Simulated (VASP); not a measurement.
# GdO (F-43m) in VASP: single point with r2SCAN+U

Aim: the single point of GdO with r2SCAN+U.

Everything below comes from runs of VASP 6.6.1. Logs are shortened: lines on timing, memory, paths and dates and some standing lists are left out, and cuts for length are marked.

## (1) The cell of the first run

It takes space group F-43m (No. 216, cubic). Conventional cell: a = 5.360 Å, b = 5.360 Å, c = 5.360 Å, α = 90.00°, β = 90.00°, γ = 90.00°. Gd (site symmetry -43m) has 4 O at 2.32 Å within 3.1 Å. O (site symmetry -43m) has 4 Gd at 2.32 Å within 3.1 Å.

## (2) Single point, r2SCAN+U, collinear spin, ferromagnetic start

POSCAR reads:

```
GdO
1.0
    0.0000000000      2.6799170671      2.6799170671
    2.6799170671      0.0000000000      2.6799170671
    2.6799170671      2.6799170671      0.0000000000
Gd O
1 1
Direct
    0.0000000000      0.0000000000      0.0000000000
    0.2500000000      0.2500000000      0.2500000000
```

INCAR.step1 reads:

```
PREC = Accurate
ENCUT = 520
ISMEAR = 0
SIGMA = 0.05
LREAL = False
LASPH = True
NELM = 150
ISPIN = 2
MAGMOM = 7 0
LMAXMIX = 6
LDAU = True
LDAUTYPE = 2
LDAUL = 3 -1
LDAUU = 2 0
LDAUJ = 0 0
NBANDS = 23
GGA = PE
ALGO = Normal
EDIFF = 1E-4
LWAVE = True
LCHARG = False
```

INCAR.step2 reads:

```
PREC = Accurate
ENCUT = 520
EDIFF = 1E-7
ISMEAR = 0
SIGMA = 0.05
LREAL = False
LASPH = True
NELM = 150
ALGO = Normal
ISIF = 2
LWAVE = False
LCHARG = True
ISPIN = 2
MAGMOM = 7 0
LORBIT = 11
LMAXMIX = 6
LDAU = True
LDAUTYPE = 2
LDAUL = 3 -1
LDAUU = 2 0
LDAUJ = 0 0
LDAUPRINT = 1
METAGGA = R2SCAN
LMIXTAU = True
LELF = True
LVHAR = True
NBANDS = 23
ISTART = 1
```

KPOINTS reads:

```
Automatic mesh
0
Gamma
  12 12 12
```

Potentials or basis: VASP PAW PBE potentials, release 64 (Gd, O).

The run is started by

```console
$ cat potpaw_PBE.64/Gd/POTCAR potpaw_PBE.64/O/POTCAR > POTCAR
$ cp INCAR.step1 INCAR
$ mpirun -np 1 vasp_std > vasp.out
$ cp INCAR.step2 INCAR
$ mpirun -np 1 vasp_std > vasp.out
```

OUTCAR:

```text
PREC = Accurate
   ENCUT = 520
   EDIFF = 1E-7
   ISMEAR = 0
   LREAL = False
   LASPH = True
   NELM = 150
   ISIF = 2
   ISPIN = 2
   LORBIT = 11
   METAGGA = R2SCAN
   ISTART = 1

 ion  position               nearest neighbor table
   1  0.000  0.000  0.000-   2 2.32   2 2.32   2 2.32   2 2.32
   2  0.250  0.250  0.250-   1 2.32   1 2.32   1 2.32   1 2.32

  LATTYP: Found a face centered cubic cell.
 ALAT       =     5.3598341342

  Lattice vectors:

 A1 = (   0.0000000000,   2.6799170671,   2.6799170671)
 A2 = (   2.6799170671,   0.0000000000,   2.6799170671)
 A3 = (   2.6799170671,   2.6799170671,   0.0000000000)

Analysis of symmetry for initial positions (statically):
=====================================================================
 Subroutine PRICEL returns:
 Original cell was already a primitive cell.

 Routine SETGRP: Setting up the symmetry group for a
 face centered cubic supercell.

 Subroutine GETGRP returns: Found 24 space group operations
 (whereof 24 operations were pure point group operations)
 out of a pool of 48 trial point group operations.

The static configuration has the point symmetry T_d .

Analysis of symmetry for dynamics (positions and initial velocities):
=====================================================================
 Subroutine PRICEL returns:
 Original cell was already a primitive cell.

 Routine SETGRP: Setting up the symmetry group for a
 face centered cubic supercell.

 Subroutine GETGRP returns: Found 24 space group operations
 (whereof 24 operations were pure point group operations)
 out of a pool of 48 trial point group operations.

The dynamic configuration has the point symmetry T_d .

Analysis of structural, dynamic, and magnetic symmetry:
=====================================================================
 Subroutine PRICEL returns:
 Original cell was already a primitive cell.

 Routine SETGRP: Setting up the symmetry group for a
 face centered cubic supercell.

 Subroutine GETGRP returns: Found 24 space group operations
 (whereof 24 operations were pure point group operations)
 out of a pool of 48 trial point group operations.

The overall configuration has the point symmetry T_d .

 Subroutine INISYM returns: Found 24 space group operations
 (whereof 24 operations are pure point group operations),
 and found     1 'primitive' translations

----------------------------------------------------------------------------------------

                                     Primitive cell

  volume of cell :      38.4941

  direct lattice vectors                    reciprocal lattice vectors
     0.000000000  2.679917067  2.679917067    -0.186572938  0.186572938  0.186572938
     2.679917067  0.000000000  2.679917067     0.186572938 -0.186572938  0.186572938
     2.679917067  2.679917067  0.000000000     0.186572938  0.186572938 -0.186572938

  length of vectors
     3.789975062  3.789975062  3.789975062     0.323153807  0.323153807  0.323153807

  position of ions in fractional coordinates (direct lattice)
     0.000000000  0.000000000  0.000000000
[... 112 lines left out ...]
   LRPA    =     F    only Hartree local field effects (RPA)
 spin polarized calculation
 Gauss-broadening in eV      SIGMA  =   0.05
  energy-cutoff  :      520.00
  volume of cell :       38.49
 maximum number of plane-waves:      1056
   NGX = 15   NGY = 15   NGZ = 15

atom =   1  type =  1  l = 3

 onsite density matrix

spin component  1

  0.9913  0.0000 -0.0002 -0.0000 -0.0000  0.0000 -0.0000
  0.0000  0.9979 -0.0000 -0.0000  0.0000  0.0000 -0.0000
 -0.0002 -0.0000  0.9914 -0.0000 -0.0000  0.0000  0.0000
 -0.0000 -0.0000 -0.0000  0.9911  0.0000  0.0000  0.0000
 -0.0000  0.0000 -0.0000  0.0000  0.9914  0.0000  0.0002
  0.0000  0.0000  0.0000  0.0000  0.0000  0.9915 -0.0000
 -0.0000 -0.0000  0.0000  0.0000  0.0002 -0.0000  0.9913

spin component  2

  0.0042  0.0000 -0.0002  0.0000 -0.0000 -0.0000  0.0000
  0.0000  0.0117  0.0000 -0.0000  0.0000  0.0000 -0.0000
 -0.0002  0.0000  0.0043 -0.0000  0.0000  0.0000  0.0000
  0.0000 -0.0000 -0.0000  0.0041  0.0000  0.0000 -0.0000
 -0.0000  0.0000  0.0000  0.0000  0.0043  0.0000  0.0002
 -0.0000  0.0000  0.0000  0.0000  0.0000  0.0044  0.0000
  0.0000 -0.0000  0.0000 -0.0000  0.0002  0.0000  0.0042

 occupancies and eigenvectors

  o =  0.0041  v =  0.0000  0.0000  0.0000  0.0000  0.0000  0.0000  0.0000  0.7906 -0.0000  0.6124  0.0000  0.0000 -0.0000 -0.0000      0.0000  0.0000  0.0000  0.0000  0.0000  0.0000  0.0000  0.0000  0.0000  0.0000  0.0000  0.0000  0.0000  0.0000
  o =  0.0041  v =  0.0000  0.0000  0.0000  0.0000  0.0000  0.0000  0.0000 -0.0000 -0.0000 -0.0000 -0.0006  0.6124 -0.0000 -0.7906      0.0000  0.0000  0.0000  0.0000  0.0000  0.0000  0.0000  0.0000  0.0000  0.0000  0.0000  0.0000  0.0000  0.0000
  o =  0.0041  v =  0.0000  0.0000  0.0000  0.0000  0.0000  0.0000  0.0000 -0.0000  0.0000 -0.0000  1.0000  0.0004 -0.0000 -0.0005      0.0000  0.0000  0.0000  0.0000  0.0000  0.0000  0.0000  0.0000  0.0000  0.0000  0.0000  0.0000  0.0000  0.0000
  o =  0.0044  v =  0.0000  0.0000  0.0000  0.0000  0.0000  0.0000  0.0000 -0.6124  0.0000  0.7906 -0.0000 -0.0000 -0.0000 -0.0000      0.0000  0.0000  0.0000  0.0000  0.0000  0.0000  0.0000  0.0000  0.0000  0.0000  0.0000  0.0000  0.0000  0.0000
  o =  0.0044  v =  0.0000  0.0000  0.0000  0.0000  0.0000  0.0000  0.0000  0.0000  0.0000 -0.0000  0.0000 -0.7888  0.0670 -0.6110      0.0000  0.0000  0.0000  0.0000  0.0000  0.0000  0.0000  0.0000  0.0000  0.0000  0.0000  0.0000  0.0000  0.0000
  o =  0.0044  v =  0.0000  0.0000  0.0000  0.0000  0.0000  0.0000  0.0000  0.0000  0.0000 -0.0000 -0.0000 -0.0530 -0.9978 -0.0410      0.0000  0.0000  0.0000  0.0000  0.0000  0.0000  0.0000  0.0000  0.0000  0.0000  0.0000  0.0000  0.0000  0.0000
  o =  0.0117  v =  0.0000  0.0000  0.0000  0.0000  0.0000  0.0000  0.0000 -0.0000 -1.0000  0.0000  0.0000 -0.0000 -0.0000  0.0000      0.0000  0.0000  0.0000  0.0000  0.0000  0.0000  0.0000  0.0000  0.0000  0.0000  0.0000  0.0000  0.0000  0.0000
  o =  0.9911  v =  0.0000 -0.0000  0.0000 -0.9338  0.2191  0.0000 -0.2829  0.0000  0.0000  0.0000  0.0000  0.0000  0.0000  0.0000      0.0000  0.0000  0.0000  0.0000  0.0000  0.0000  0.0000  0.0000  0.0000  0.0000  0.0000  0.0000  0.0000  0.0000
  o =  0.9911  v =  0.0000 -0.0000  0.0000 -0.3579 -0.5718  0.0000  0.7382  0.0000  0.0000  0.0000  0.0000  0.0000  0.0000  0.0000      0.0000  0.0000  0.0000  0.0000  0.0000  0.0000  0.0000  0.0000  0.0000  0.0000  0.0000  0.0000  0.0000  0.0000
  o =  0.9911  v = -0.7906  0.0000 -0.6124 -0.0000 -0.0000  0.0000 -0.0000  0.0000  0.0000  0.0000  0.0000  0.0000  0.0000  0.0000      0.0000  0.0000  0.0000  0.0000  0.0000  0.0000  0.0000  0.0000  0.0000  0.0000  0.0000  0.0000  0.0000  0.0000
  o =  0.9915  v =  0.0000  0.0000  0.0000 -0.0000 -0.7743  0.2018 -0.5998  0.0000  0.0000  0.0000  0.0000  0.0000  0.0000  0.0000      0.0000  0.0000  0.0000  0.0000  0.0000  0.0000  0.0000  0.0000  0.0000  0.0000  0.0000  0.0000  0.0000  0.0000
  o =  0.9915  v = -0.6124 -0.0000  0.7906  0.0000  0.0000 -0.0000  0.0000  0.0000  0.0000  0.0000  0.0000  0.0000  0.0000  0.0000      0.0000  0.0000  0.0000  0.0000  0.0000  0.0000  0.0000  0.0000  0.0000  0.0000  0.0000  0.0000  0.0000  0.0000
  o =  0.9915  v =  0.0000 -0.0000 -0.0000  0.0000  0.1595  0.9794  0.1236  0.0000  0.0000  0.0000  0.0000  0.0000  0.0000  0.0000      0.0000  0.0000  0.0000  0.0000  0.0000  0.0000  0.0000  0.0000  0.0000  0.0000  0.0000  0.0000  0.0000  0.0000
  o =  0.9979  v =  0.0000 -1.0000 -0.0000  0.0000 -0.0000 -0.0000 -0.0000  0.0000  0.0000  0.0000  0.0000  0.0000  0.0000  0.0000      0.0000  0.0000  0.0000  0.0000  0.0000  0.0000  0.0000  0.0000  0.0000  0.0000  0.0000  0.0000  0.0000  0.0000

 number of electron      23.9999997 magnetization       7.9625411

 Free energy of the ion-electron system (eV)
  ---------------------------------------------------
  ext. energy  EPLUGINS =         0.00000000
  ---------------------------------------------------
  free energy    TOTEN  =       -52.79606992 eV

  energy without entropy =      -52.79509957  energy(sigma->0) =      -52.79558474

 E-fermi :   4.0788     XC(G=0): -10.7825

 val. band max:        4.0649226269   @ k =   0.4167   0.0833   0.0000
 cond. band min:       4.0896018458   @ k =   0.4167   0.0000   0.0000
 fundamental gap:      0.0246792189
 Fermi energy:         4.0787513745

 spin component 1

 k-point     1 :       0.0000    0.0000    0.0000
  band No.  band energies     occupation
      1     -43.4084      1.00000
      2     -19.9022      1.00000
      3     -19.9021      1.00000
      4     -19.9021      1.00000
      5     -16.5933      1.00000
      6      -3.0048      1.00000
[... 1241 lines left out ...]
     22      14.0050      0.00000
     23      17.6086      0.00000

 [... further k-points ...]

------------------------ aborting loop because EDIFF is reached ----------------------------------------

  FORCE on cell =-STRESS in cart. coord.  units (eV):
  Direction    XX          YY          ZZ          XY          YZ          ZX
  --------------------------------------------------------------------------------------
  -------------------------------------------------------------------------------------
  Total        0.0697236      0.0697236      0.0697236      0.0000000     -0.0000000      0.0000000
  in kB        2.9019925      2.9019925      2.9019925      0.0000000     -0.0000000      0.0000000
  external PRESSURE =       2.9019925 kB  Pullay stress =       0.0000000 kB

 VOLUME and BASIS-vectors are now :
 -----------------------------------------------------------------------------
  energy-cutoff  :      520.00
  volume of cell :       38.49
      direct lattice vectors                 reciprocal lattice vectors
     0.000000000  2.679917067  2.679917067    -0.186572938  0.186572938  0.186572938
     2.679917067  0.000000000  2.679917067     0.186572938 -0.186572938  0.186572938
     2.679917067  2.679917067  0.000000000     0.186572938  0.186572938 -0.186572938

 POSITION                                       TOTAL-FORCE (eV/Angst)
 -----------------------------------------------------------------------------------
      0.00000      0.00000      0.00000         0.000000      0.000000      0.000000
      1.33996      1.33996      1.33996        -0.000000     -0.000000     -0.000000
 -----------------------------------------------------------------------------------
    total drift:                               -0.000000     -0.000000     -0.000000

  FREE ENERGIE OF THE ION-ELECTRON SYSTEM (eV)
  ---------------------------------------------------
  free  energy   TOTEN  =       -52.7960699184 eV

  energy  without entropy=      -52.7950995696  energy(sigma->0) =      -52.79558474

 total charge

# of ion       s       p       d       f       tot
--------------------------------------------------
    1        2.038   5.672   0.499   6.976  15.185
    2        1.571   3.475   0.000   0.000   5.047
--------------------------------------------------
tot          3.610   9.147   0.499   6.976  20.231

 magnetization (x)

# of ion       s       p       d       f       tot
--------------------------------------------------
    1        0.001  -0.102   0.205   6.904   7.008
    2        0.007   0.016   0.000   0.000   0.022
--------------------------------------------------
tot          0.008  -0.087   0.205   6.904   7.030
```

Wall time 8.4 min (1 thread of Intel Xeon Platinum 8375C at 2.90GHz (Ice Lake), shared host); peak memory 0.27 GiB.

Results:

* Free energy: -52.7961 eV
* Pressure: 0.3 GPa
* Band gap on the k mesh: zero (filled and empty bands overlap)
* Net moment: 7.96 μB per cell
* Site moments: Gd +7.01; O +0.02 μB
* Valence electrons inside the program's atomic spheres: Gd 15.19; O 5.05

Eigenvalues of the final occupation matrices:
| site | spin | trace | eigenvalues |
| --- | --- | --- | --- |
| site 1 f | 1 | 6.95 | 0.99 0.99 0.99 0.99 0.99 0.99 1.00 |
| site 1 f | 2 | 0.04 | 0.00 0.00 0.00 0.00 0.00 0.00 0.01 |

Caveat: the PAW data sets were made with another functional, which shifts forces and pressure a little; spin-orbit coupling is left out, which moves the levels of the heavy elements; a cell with one magnetic atom can't hold antiferromagnetic order, which such compounds often take. The state reached can hang on the start; a lower one may exist.

The gap in the log of VASP goes by the Fermi energy; the results here count the filled bands.